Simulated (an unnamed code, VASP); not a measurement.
One calculation of ZrS2, two programs

```xyz
12
Lattice="7.2700 0.0000 0.0000 -3.6350 6.2960 0.0000 0.0000 0.0000 23.2028" Properties=species:S:1:pos:R:3 pbc="T T T"
S     1.8175    1.0493    8.0000
S     0.0000    4.1974    8.0000
S     5.4525    1.0493    8.0000
S     3.6350    4.1974    8.0000
S    -0.0028    2.1048   10.9289
S    -1.8197    5.2479   10.9330
S     3.6338    2.0985   10.9301
S     1.8131    5.2471   10.9299
Zr   -0.0041    0.0029    9.4689
Zr   -1.8254    3.1504    9.4580
Zr    3.6282    0.0056    9.4602
Zr    1.8108    3.1489    9.4638
```

Alike in both runs: task single point; functional PBE; dispersion D3(BJ); k mesh 3 × 3 × 1; occupations gaussian, width 0.05 eV; no spin polarisation.

```csv
,VASP,unnamed code
version,VASP 6.6.1,unnamed code
potentials or method,"VASP PAW PBE potentials, release 64 (S, Zr_sv)","scalar-relativistic, plane waves, PAW"
plane-wave cutoff (eV),400,420
valence electrons in the cell,96,96
```

|  | VASP | unnamed code | unnamed code less VASP |
| --- | --- | --- | --- |
| gap on the k mesh at the Fermi level (eV) | 1.05 | 1.05 | +0.004 |
| least direct gap on the mesh (eV) | 1.05 | 1.05 | +0.004 |
| rms of the force components (eV/Å) | 0.023 | 0.024 | +0.0008 |

Run times:

- unnamed code: 20 s of wall time on 2 threads of an Arm Neoverse V1, started by `dft run input.yaml --threads 2 --pin off --max-ram 6144MiB --backend cpu --events-out ev --progress --plain --runs-dir out`.

Each run was timed once on a host shared with other jobs, which can slow it. A time includes anything else that the run computed. The unnamed code was a development build. These times show the scale of the cost.
